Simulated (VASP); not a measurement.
# Mn3Si (P1) in VASP: single point with PBEsol

Aim: the single point of Mn3Si with PBEsol.

Everything below comes from runs of VASP 6.6.1. Logs are shortened: lines on timing, memory, paths and dates and some standing lists are left out, and cuts for length are marked.

## 1. The cell of the first run

The typed cell holds 4 atoms: a = 4.046 Å, b = 4.046 Å, c = 4.046 Å, α = 60.00°, β = 60.00°, γ = 60.00°.

## 2. Single point, PBEsol, collinear spin, ferromagnetic start (atoms moved at random)

Contents of INCAR:

```
SYSTEM = Mn3Si
ALGO = Fast ; EDIFF = 1E-7
ENCUT = 520 ; GGA = PS
ISIF = 2 ; ISMEAR = -1
ISPIN = 2 ; LASPH = .TRUE.
LCHARG = .TRUE. ; LELF = .TRUE.
LMAXMIX = 4 ; LORBIT = 11
LREAL = .FALSE. ; LVHAR = .TRUE.
LWAVE = .FALSE. ; MAGMOM = 4 4 4 0
NBANDS = 34 ; NELM = 150
PREC = Accurate ; SIGMA = 0.05
```

Contents of KPOINTS:

```
k-points
0
G
  8 8 8
  0 0 0
```

Contents of POSCAR:

```
Mn3Si
1.0
    0.0000000000      2.8610000000      2.8610000000
    2.8610000000      0.0000000000      2.8610000000
    2.8610000000      2.8610000000      0.0000000000
Mn Si
3 1
Direct
    0.7446060000      0.7722940000      0.7418770000
    0.2680120000      0.2435660000      0.2477570000
    0.5111090000      0.4749260000      0.5055560000
    0.0025780000      0.0028020000     -0.0137430000
```

Potentials or basis: VASP PAW PBE potentials, release 64 (Mn_pv, Si).

Started as:

```sh
cat potpaw_PBE.64/Mn_pv/POTCAR potpaw_PBE.64/Si/POTCAR > POTCAR
mpirun -np 1 vasp_std > vasp.out
```

OUTCAR:

```text
SYSTEM = Mn3Si
   EDIFF = 1E-7
   ENCUT = 520
   GGA = PS
   ISIF = 2
   ISMEAR = -1
   ISPIN = 2
   LASPH = .TRUE.
   LORBIT = 11
   LREAL = .FALSE.
   NELM = 150
   PREC = Accurate

 ion  position               nearest neighbor table
   1  0.745  0.772  0.742-   3 2.32   4 2.42   4 2.45   4 2.50   3 2.53   3 2.54   3 2.54   4 2.54
                             2 2.78   2 2.80   2 2.85   2 2.88   2 2.93   2 2.95
   2  0.268  0.244  0.248-   3 2.42   4 2.43   4 2.44   3 2.45   3 2.50   4 2.51   4 2.54   3 2.54
                             1 2.78   1 2.80   1 2.85   1 2.88   1 2.93   1 2.95
   3  0.511  0.475  0.506-   1 2.32   2 2.42   2 2.45   2 2.50   1 2.53   1 2.54   1 2.54   2 2.54
                             4 2.78   4 2.81   4 2.84   4 2.89   4 2.92   4 2.94
   4  0.003  0.003  0.986-   1 2.42   2 2.43   2 2.44   1 2.45   1 2.50   2 2.51   2 2.54   1 2.54
                             3 2.78   3 2.81   3 2.84   3 2.89   3 2.92   3 2.94

  LATTYP: Found a face centered cubic cell.
 ALAT       =     5.7220000000

  Lattice vectors:

 A1 = (   0.0000000000,   2.8610000000,   2.8610000000)
 A2 = (   2.8610000000,   0.0000000000,   2.8610000000)
 A3 = (   2.8610000000,   2.8610000000,   0.0000000000)

Analysis of symmetry for initial positions (statically):
=====================================================================
 Subroutine PRICEL returns:
 Original cell was already a primitive cell.

 Routine SETGRP: Setting up the symmetry group for a
 face centered cubic supercell.

 Subroutine GETGRP returns: Found  1 space group operations
 (whereof  1 operations were pure point group operations)
 out of a pool of 48 trial point group operations.

The static configuration has the point symmetry C_1 .

Analysis of symmetry for dynamics (positions and initial velocities):
=====================================================================
 Subroutine PRICEL returns:
 Original cell was already a primitive cell.

 Routine SETGRP: Setting up the symmetry group for a
 face centered cubic supercell.

 Subroutine GETGRP returns: Found  1 space group operations
 (whereof  1 operations were pure point group operations)
 out of a pool of 48 trial point group operations.

The dynamic configuration has the point symmetry C_1 .

Analysis of structural, dynamic, and magnetic symmetry:
=====================================================================
 Subroutine PRICEL returns:
 Original cell was already a primitive cell.

 Routine SETGRP: Setting up the symmetry group for a
 face centered cubic supercell.

 Subroutine GETGRP returns: Found  1 space group operations
 (whereof  1 operations were pure point group operations)
 out of a pool of 48 trial point group operations.

The overall configuration has the point symmetry C_1 .

 Subroutine INISYM returns: Found  1 space group operations
 (whereof  1 operations are pure point group operations),
 and found     1 'primitive' translations

----------------------------------------------------------------------------------------

                                     Primitive cell

  volume of cell :      46.8364

  direct lattice vectors                    reciprocal lattice vectors
     0.000000000  2.861000000  2.861000000    -0.174764069  0.174764069  0.174764069
     2.861000000  0.000000000  2.861000000     0.174764069 -0.174764069  0.174764069
     2.861000000  2.861000000  0.000000000     0.174764069  0.174764069 -0.174764069

  length of vectors
     4.046065002  4.046065002  4.046065002     0.302700246  0.302700246  0.302700246

  position of ions in fractional coordinates (direct lattice)
     0.744606000  0.772294000  0.741877000
     0.268012000  0.243566000  0.247757000
     0.511109000  0.474926000  0.505556000
     0.002578000  0.002802000  0.986257000

  ion indices of the primitive-cell ions
   primitive index   ion index
                 1           1
                 2           2
                 3           3
                 4           4

----------------------------------------------------------------------------------------

 KPOINTS: k-points

Automatic generation of k-mesh.
 Grid dimensions read from file:
 generate k-points for:    8    8    8

 Generating k-lattice:

[... 22 lines left out ...]
  0.125000  0.125000  0.125000      2.000000
  0.250000  0.000000  0.000000      2.000000
[... 16 lines left out ...]
  0.125000  0.000000  0.250000      2.000000
  0.125000  0.125000 -0.125000      2.000000
 [... further k-points ...]
   k-points           NKPTS =    260   k-points in BZ     NKDIM =    260   number of bands    NBANDS=     34
   number of dos      NEDOS =    301   number of ions     NIONS =      4
   total plane-waves  NPLWV =  27000
   dimension x,y,z NGX =    30 NGY =   30 NGZ =   30
   dimension x,y,z NGXF=    60 NGYF=   60 NGZF=   60
   ions per type =               3   1
   NGX,Y,Z   is equivalent  to a cutoff of  12.33, 12.33, 12.33 a.u.
   NGXF,Y,Z  is equivalent  to a cutoff of  24.65, 24.65, 24.65 a.u.
 SYSTEM =  Mn3Si
   PREC   = accura    normal or accurate (medium, high low for compatibility)
   ISTART =      0    job   : 0-new  1-cont  2-samecut
   ICHARG =      2    charge: 1-file 2-atom 10-const
   ISPIN  =      2    spin polarized calculation?
   LNONCOLLINEAR =      F non collinear calculations
   LSORBIT =      F    spin-orbit coupling
   LASPH  =      T    aspherical Exc in radial PAW
   ENCUT  =  520.0 eV  38.22 Ry    6.18 a.u.   7.52  7.52  7.52*2*pi/ulx,y,z
   NELM   =    150;   NELMIN=  2; NELMDL= -5     # of ELM steps
   EDIFF  = 0.1E-06   stopping-criterion for ELM
   LREAL  =      F    real-space projection
   EDIFFG = 0.1E-05   stopping-criterion for IOM
   NSW    =      0    number of steps for IOM
   IBRION =     -1    ionic relax: 0-MD 1-quasi-New 2-CG
   NFREE  =      0    steps in history (QN), initial steepest desc. (CG)
   ISIF   =      2    stress and relaxation
   ISYM   =      2    0-nonsym 1-usesym 2-fastsym
   POTIM  = 0.5000    time-step for ionic-motion
   TEBEG  =    0.0;   TEEND  =   0.0 temperature during run
   PSTRESS=    0.0 pullay stress
   NELECT =      43.0000    total number of electrons
   NUPDOWN=      -1.0000    fix difference up-down
   EMIN   =  10.00;   EMAX   =-10.00  energy-range for DOS
   EFERMI =   0.00;   METHOD = LEGACY
   ISMEAR =    -1;   SIGMA  =   0.05  broadening in eV -4-tet -1-fermi 0-gaus
   EFERMI_NEDOS =   21; number of points for ismear=-14 and -15
   IALGO  =     68    algorithm
   IMIX   =      4    mixing-type and parameters
     AMIX     =   0.40;   BMIX     =  1.00
     AMIX_MAG =   1.60;   BMIX_MAG =  1.00
  volume/ion in A,a.u.               =      11.71        79.02
  Fermi-wavevector in a.u.,A,eV,Ry     =   1.591121  3.006782 34.445395  2.531665
  Thomas-Fermi vector in A             =   2.689710
   LORBIT       =     11    0 simple, 1 ext, 2 COOP (PROOUT), +10 PAW based schemes
   GGA     = PS    functional components
   LHFCALC =     F    Hartree Fock is set to
   AEXX    =    0.0000 exact exchange contribution
   IVDW    =     0    specifies the selected vdW correction
   LEPSILON=     F    determine dielectric tensor
   LRPA    =     F    only Hartree local field effects (RPA)
 spin polarized calculation
 RMM-DIIS sequential band-by-band and
  energy-cutoff  :      520.00
  volume of cell :       46.84
 maximum number of plane-waves:      1283
   NGX = 15   NGY = 15   NGZ = 15

 number of electron      43.0000000 magnetization      12.0000000

 number of electron      42.9999990 magnetization       1.0131916

 Free energy of the ion-electron system (eV)
  ---------------------------------------------------
  ext. energy  EPLUGINS =         0.00000000
  ---------------------------------------------------
  free energy    TOTEN  =       -36.08623499 eV

  energy without entropy =      -36.06362409  energy(sigma->0) =      -36.07492954

 E-fermi :  10.1908     XC(G=0): -13.2392

 val. band max:       10.1899759905   @ k =  -0.3750  -0.1250   0.1250
 cond. band min:      10.1934504497   @ k =  -0.3750   0.3750   0.0000
 fundamental gap:      0.0034744592
 Fermi energy:        10.1908053872

 spin component 1

 k-point     1 :       0.0000    0.0000    0.0000
  band No.  band energies     occupation
      1     -38.9837      1.00000
      2     -38.9736      1.00000
      3     -38.9727      1.00000
      4     -37.0905      1.00000
      5     -37.0876      1.00000
      6     -37.0848      1.00000
[... 853 lines left out ...]
     32      16.8410      0.00000
     33      18.5434      0.00000

 [... further k-points ...]

 spin component 2

 k-point     1 :       0.0000    0.0000    0.0000
  band No.  band energies     occupation
      1     -37.9502      1.00000
      2     -37.9227      1.00000
      3     -37.9073      1.00000
      4     -37.8380      1.00000
      5     -37.8315      1.00000
      6     -37.8248      1.00000
[... 853 lines left out ...]
     32      16.9283      0.00000
     33      18.5896      0.00000

 [... further k-points ...]

 [bands above 33 left out]

------------------------ aborting loop because EDIFF is reached ----------------------------------------

  FORCE on cell =-STRESS in cart. coord.  units (eV):
  Direction    XX          YY          ZZ          XY          YZ          ZX
  --------------------------------------------------------------------------------------
  -------------------------------------------------------------------------------------
  Total       -4.3790424     -4.2820785     -4.3860979     -0.0045895     -0.0929415      0.1554247
  in kB     -149.7980509   -146.4811161   -150.0394039     -0.1569984     -3.1793378      5.3167612
  external PRESSURE =    -148.7728570 kB  Pullay stress =       0.0000000 kB

 VOLUME and BASIS-vectors are now :
 -----------------------------------------------------------------------------
  energy-cutoff  :      520.00
  volume of cell :       46.84
      direct lattice vectors                 reciprocal lattice vectors
     0.000000000  2.861000000  2.861000000    -0.174764069  0.174764069  0.174764069
     2.861000000  0.000000000  2.861000000     0.174764069 -0.174764069  0.174764069
     2.861000000  2.861000000  0.000000000     0.174764069  0.174764069 -0.174764069

 POSITION                                       TOTAL-FORCE (eV/Angst)
 -----------------------------------------------------------------------------------
      4.33204      4.25283      4.33985        -0.807429      0.616897     -0.448425
      1.40568      1.47562      1.46362         0.204188     -0.646009     -0.160810
      2.80516      2.90868      2.82105         0.378222     -0.353259      0.512751
      2.82970      2.82906      0.01539         0.225019      0.382371      0.096483
 -----------------------------------------------------------------------------------
    total drift:                               -0.000322      0.000524      0.000410

  FREE ENERGIE OF THE ION-ELECTRON SYSTEM (eV)
  ---------------------------------------------------
  free  energy   TOTEN  =       -36.0862349941 eV

  energy  without entropy=      -36.0636240942  energy(sigma->0) =      -36.07492954

 total charge

# of ion       s       p       d       tot
------------------------------------------
    1        0.339   6.354   5.231  11.924
    2        0.338   6.353   5.227  11.918
    3        0.378   6.353   5.089  11.821
    4        0.721   0.890   0.000   1.610
--------------------------------------------------
tot          1.776  19.950  15.547  37.273

 magnetization (x)

# of ion       s       p       d       tot
------------------------------------------
    1       -0.007  -0.015  -0.798  -0.820
    2       -0.007  -0.015  -0.805  -0.827
    3        0.025   0.028   2.526   2.579
    4        0.022   0.023   0.000   0.044
--------------------------------------------------
tot          0.032   0.020   0.923   0.976
```

Run time: 75 min. Hardware: 1 thread of Oxide Virtual Turin-like, shared host; peak memory 0.59 GiB.

Results:

```yaml
Free_energy: -36.0862 eV
Pressure: -14.9 GPa
Largest_force: 1.111 eV/Å
Band_gap_on_the_k_mesh: zero (filled and empty bands overlap)
Net_moment: 1.01 μB per cell
Site_moments: Mn -0.82, -0.83, +2.58; Si +0.04 μB
Valence_electrons_inside_the_program's_atomic_spheres: Mn 11.92, 11.82 (each value once); Si 1.61
```

Forces in eV/Å, atoms in the order of the input:
```
Mn  -0.807  0.617 -0.448
Mn   0.204 -0.646 -0.161
Mn   0.378 -0.353  0.513
Si   0.225  0.382  0.096
```

Stress tensor (GPa, compression positive):
```
-14.98  -0.02   0.53
 -0.02 -14.65  -0.32
  0.53  -0.32 -15.00
```

Levels at points of the mesh, in eV from the Fermi level:
Spin up:
| k point | band 18 | band 19 | band 20 | band 21 | band 22 | band 23 | band 24 | band 25 | band 26 | band 27 |
| --- | --- | --- | --- | --- | --- | --- | --- | --- | --- | --- |
| (0.00, 0.00, 0.00) | -2.60 | -0.15 | -0.14 | 0.60 | 0.73 | 0.79 | 1.21 | 1.22 | 3.42 | 4.63 |
| (0.50, 0.00, 0.00) | -1.49 | -0.79 | -0.66 | -0.51 | -0.24 | -0.16 | 0.33 | 0.54 | 0.68 | 4.24 |
| (0.00, 0.50, 0.00) | -1.59 | -0.60 | -0.54 | -0.36 | -0.15 | -0.07 | 0.56 | 0.69 | 0.92 | 4.34 |
| (0.00, 0.00, 0.50) | -1.49 | -0.76 | -0.58 | -0.41 | -0.24 | -0.14 | 0.35 | 0.64 | 0.77 | 4.27 |
| (0.50, 0.50, 0.50) | -1.52 | -0.74 | -0.57 | -0.39 | -0.25 | -0.14 | 0.38 | 0.67 | 0.81 | 4.29 |
| (0.50, 0.50, 0.00) | -2.20 | -1.56 | -1.03 | -0.20 | -0.16 | 0.12 | 0.71 | 0.78 | 0.90 | 1.22 |
| (0.00, 0.50, 0.50) | -2.18 | -1.56 | -1.02 | -0.21 | -0.16 | 0.13 | 0.71 | 0.82 | 0.89 | 1.21 |
| (0.50, 0.00, 0.50) | -2.19 | -1.59 | -1.02 | -0.22 | -0.14 | 0.15 | 0.68 | 0.83 | 0.92 | 1.20 |
Spin down:
```
           k point  band 17  band 18  band 19  band 20  band 21  band 22  band 23  band 24  band 25  band 26
(0.00, 0.00, 0.00)    -1.38    -1.37    -0.09     0.03     0.13     0.69     0.70     1.69     1.72     3.72
(0.50, 0.00, 0.00)    -1.95    -1.89    -1.32    -1.28    -1.15     0.71     0.82     1.35     1.60     1.60
(0.00, 0.50, 0.00)    -1.98    -1.91    -1.17    -1.06    -1.02     0.96     1.06     1.58     1.64     1.65
(0.00, 0.00, 0.50)    -1.99    -1.87    -1.33    -1.18    -1.07     0.76     0.94     1.43     1.61     1.62
(0.50, 0.50, 0.50)    -2.01    -1.88    -1.32    -1.17    -1.05     0.79     0.98     1.47     1.61     1.62
(0.50, 0.50, 0.00)    -1.98    -1.87    -0.84    -0.82    -0.18     0.51     0.61     0.88     1.10     1.38
(0.00, 0.50, 0.50)    -1.99    -1.84    -0.87    -0.81    -0.19     0.43     0.71     0.88     1.11     1.38
(0.50, 0.00, 0.50)    -1.99    -1.84    -0.87    -0.83    -0.20     0.40     0.76     0.88     1.13     1.39
```

Caveat: the cell differs from its parent crystal (atoms moved at random); the cell stands under tension; the PAW data sets were made with another functional, which shifts forces and pressure a little.
